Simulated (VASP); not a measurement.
# CuO (Cccm) in VASP: further runs

Runs on CuO. Level: PBEsol. Tasks: single point.

All numbers are computed with VASP 6.6.1; they aren't measurements. Logs are shortened: lines on timing, memory, paths and dates and some standing lists are left out, and cuts for length are marked.

### 1 The cell of the first run

The structure is orthorhombic, space group Cccm (No. 66). Conventional cell: a = 3.964 Å, b = 3.977 Å, c = 5.086 Å, α = 90.00°, β = 90.00°, γ = 90.00°. Cu (site symmetry 2/m) has 4 O at 1.89 Å within 2.5 Å. O (site symmetry 222) has 4 Cu at 1.89 Å and 2 O at 2.54 Å within 2.6 Å.

### 2 Single point, PBEsol (10.02 Å³/atom)

Contents of INCAR:

```
  PREC = Accurate
  ENCUT = 820
  EDIFF = 1E-6
  ISMEAR = 0
  SIGMA = 0.1
  LREAL = F
  LASPH = T
  NELM = 120
  ALGO = Normal
  ISIF = 2
  LWAVE = F
  LCHARG = T
  GGA = PS
  LELF = T
  LVHAR = T
  NBANDS = 33
  GGA_COMPAT = F
```

Contents of KPOINTS:

```
regular mesh
0
Gamma
  14 14 8
```

Contents of POSCAR:

```
CuO
1.0
    1.9820349006     -1.9885754307      0.0000000000
    1.9820349006      1.9885754307      0.0000000000
    0.0000000000      0.0000000000      5.0860930583
Cu O
2 2
Direct
    0.0000000000      0.5000000000      0.0000000000
    0.5000000000      0.0000000000      0.5000000000
    0.5000000000      0.5000000000      0.2500000000
    0.5000000000      0.5000000000      0.7500000000
```

Potentials or basis: VASP PAW PBE potentials, release 64 (Cu_sv_GW, O).

The run is started by

```bash
$ cat potpaw_PBE.64/Cu_sv_GW/POTCAR potpaw_PBE.64/O/POTCAR > POTCAR
$ mpirun -np 1 vasp_std > vasp.out
```

OUTCAR:

```text
PREC = Accurate
   ENCUT = 820
   EDIFF = 1E-6
   ISMEAR = 0
   LREAL = F
   LASPH = T
   NELM = 120
   ISIF = 2
   GGA = PS

 ion  position               nearest neighbor table
   1  0.000  0.500  0.000-   3 1.89   4 1.89   3 1.89   4 1.89
   2  0.500  0.000  0.500-   3 1.89   4 1.89   3 1.89   4 1.89
   3  0.500  0.500  0.250-   1 1.89   2 1.89   2 1.89   1 1.89
   4  0.500  0.500  0.750-   1 1.89   2 1.89   2 1.89   1 1.89

  LATTYP: Found a base centered orthorhombic cell.
 ALAT       =     3.9640698012
 B/A-ratio  =     1.0032999066
 C/A-ratio  =     1.2830483098

  Lattice vectors:

 A1 = (   1.9820349006,  -1.9885754307,   0.0000000000)
 A2 = (   1.9820349006,   1.9885754307,   0.0000000000)
 A3 = (   0.0000000000,   0.0000000000,   5.0860930583)

Analysis of symmetry for initial positions (statically):
=====================================================================
 Subroutine PRICEL returns:
 Original cell was already a primitive cell.

 Routine SETGRP: Setting up the symmetry group for a
 base centered orthorhombic supercell.

 Subroutine GETGRP returns: Found  8 space group operations
 (whereof  4 operations were pure point group operations)
 out of a pool of  8 trial point group operations.

The static configuration has the point symmetry C_2h.
 The point group associated with its full space group is D_2h.

Analysis of symmetry for dynamics (positions and initial velocities):
=====================================================================
 Subroutine PRICEL returns:
 Original cell was already a primitive cell.

 Routine SETGRP: Setting up the symmetry group for a
 base centered orthorhombic supercell.

 Subroutine GETGRP returns: Found  8 space group operations
 (whereof  4 operations were pure point group operations)
 out of a pool of  8 trial point group operations.

The dynamic configuration has the point symmetry C_2h.
 The point group associated with its full space group is D_2h.

 Subroutine INISYM returns: Found  8 space group operations
 (whereof  4 operations are pure point group operations),
 and found     1 'primitive' translations

----------------------------------------------------------------------------------------

                                     Primitive cell

  volume of cell :      40.0929

  direct lattice vectors                    reciprocal lattice vectors
[... 91 lines left out ...]
   EDIFF  = 0.1E-05   stopping-criterion for ELM
   LREAL  =      F    real-space projection
   EDIFFG = 0.1E-04   stopping-criterion for IOM
   NSW    =      0    number of steps for IOM
   IBRION =     -1    ionic relax: 0-MD 1-quasi-New 2-CG
   NFREE  =      0    steps in history (QN), initial steepest desc. (CG)
   ISIF   =      2    stress and relaxation
   ISYM   =      2    0-nonsym 1-usesym 2-fastsym
   POTIM  = 0.5000    time-step for ionic-motion
   TEBEG  =    0.0;   TEEND  =   0.0 temperature during run
   PSTRESS=    0.0 pullay stress
   NELECT =      50.0000    total number of electrons
   NUPDOWN=      -1.0000    fix difference up-down
   EMIN   =  10.00;   EMAX   =-10.00  energy-range for DOS
   EFERMI =   0.00;   METHOD = LEGACY
   ISMEAR =     0;   SIGMA  =   0.10  broadening in eV -4-tet -1-fermi 0-gaus
   EFERMI_NEDOS =   21; number of points for ismear=-14 and -15
   IALGO  =     38    algorithm
   IMIX   =      4    mixing-type and parameters
     AMIX     =   0.40;   BMIX     =  1.00
     AMIX_MAG =   1.60;   BMIX_MAG =  1.00
  volume/ion in A,a.u.               =      10.02        67.64
  Fermi-wavevector in a.u.,A,eV,Ry     =   1.762148  3.329976 42.248322  3.105164
  Thomas-Fermi vector in A             =   2.830577
   LORBIT       =      0    0 simple, 1 ext, 2 COOP (PROOUT), +10 PAW based schemes
   GGA     = PS    functional components
   LHFCALC =     F    Hartree Fock is set to
   AEXX    =    0.0000 exact exchange contribution
   IVDW    =     0    specifies the selected vdW correction
   LEPSILON=     F    determine dielectric tensor
   LRPA    =     F    only Hartree local field effects (RPA)
 non-spin polarized calculation
 Gauss-broadening in eV      SIGMA  =   0.10
  energy-cutoff  :      820.00
  volume of cell :       40.09
 maximum number of plane-waves:      2176
 NGX is ok and might be reduce to    28

 number of electron      49.9999981 magnetization

 Free energy of the ion-electron system (eV)
  ---------------------------------------------------
  ext. energy  EPLUGINS =         0.00000000
  ---------------------------------------------------
  free energy    TOTEN  =       -21.59403978 eV

  energy without entropy =      -21.58158752  energy(sigma->0) =      -21.58781365

 E-fermi :   6.0713     XC(G=0): -12.5454

 val. band max:        6.0701598999   @ k =  -0.2857   0.1429   0.5000
 cond. band min:       6.0766504077   @ k =   0.1429   0.0714   0.5000
 fundamental gap:      0.0064905078
 Fermi energy:         6.0713079146

 k-point     1 :       0.0000    0.0000    0.0000
  band No.  band energies     occupation
      1    -106.6920      2.00000
      2    -106.6915      2.00000
      3     -64.3353      2.00000
      4     -64.3352      2.00000
      5     -64.2971      2.00000
      6     -64.2888      2.00000
[... 853 lines left out ...]
     32      19.6455      0.00000
     33      21.6353      0.00000

 [... further k-points ...]

------------------------ aborting loop because EDIFF is reached ----------------------------------------

  FORCE on cell =-STRESS in cart. coord.  units (eV):
  Direction    XX          YY          ZZ          XY          YZ          ZX
  --------------------------------------------------------------------------------------
  -------------------------------------------------------------------------------------
  Total        2.4674829      2.4698696      2.5330077      0.0000000      0.0000000      0.0000000
  in kB       98.6045749     98.6999515    101.2230522      0.0000000      0.0000000      0.0000000
  external PRESSURE =      99.5091929 kB  Pullay stress =       0.0000000 kB

 VOLUME and BASIS-vectors are now :
 -----------------------------------------------------------------------------
  energy-cutoff  :      820.00
  volume of cell :       40.09
      direct lattice vectors                 reciprocal lattice vectors
     1.982034901 -1.988575431  0.000000000     0.252265992 -0.251436276  0.000000000
     1.982034901  1.988575431  0.000000000     0.252265992  0.251436276  0.000000000
     0.000000000  0.000000000  5.086093058     0.000000000  0.000000000  0.196614570

 POSITION                                       TOTAL-FORCE (eV/Angst)
 -----------------------------------------------------------------------------------
      0.99102      0.99429      0.00000        -0.000000     -0.000000      0.000000
      0.99102     -0.99429      2.54305         0.000000     -0.000000      0.000000
      1.98203      0.00000      1.27152        -0.000000      0.000000     -0.000000
      1.98203      0.00000      3.81457        -0.000000      0.000000     -0.000000
 -----------------------------------------------------------------------------------
    total drift:                                0.000000      0.000000      0.000000

  FREE ENERGIE OF THE ION-ELECTRON SYSTEM (eV)
  ---------------------------------------------------
  free  energy   TOTEN  =       -21.5940397766 eV

  energy  without entropy=      -21.5815875214  energy(sigma->0) =      -21.58781365
```

stdout:

```text
POSCAR found type information on POSCAR CuO
 POSCAR found :  2 types and       4 ions
 scaLAPACK will be used
 -----------------------------------------------------------------------------
|                                                                             |
|                                                                             |
|     You enforced a specific xc type in the INCAR file but a different       |
|     I HOPE YOU KNOW WHAT YOU ARE DOING!                                     |
|                                                                             |
 -----------------------------------------------------------------------------

 LDA part: xc-table for (Slater+PW92), standard interpolation
 POSCAR, INCAR and KPOINTS ok, starting setup
 FFT: planning ... GRIDC
 FFT: planning ... GRID_SOFT
 FFT: planning ... GRID
 WAVECAR not read
 entering main loop
```

It took 14 min on 1 thread of Intel Xeon Platinum 8488C (Sapphire Rapids), shared host; peak memory 0.74 GiB.

What came out:

```yaml
Free_energy: -21.5940 eV
Pressure: 10.0 GPa
Band_gap_on_the_k_mesh: zero (bands 25 and 26 overlap by 1.20 eV)
```

Caveat: the cell stands under pressure; the PAW data sets were made with another functional, which shifts forces and pressure a little; semilocal functionals often make such compounds metallic where correlation or magnetic order opens a gap, which also shifts bond lengths.

[end of part 1 of 2]
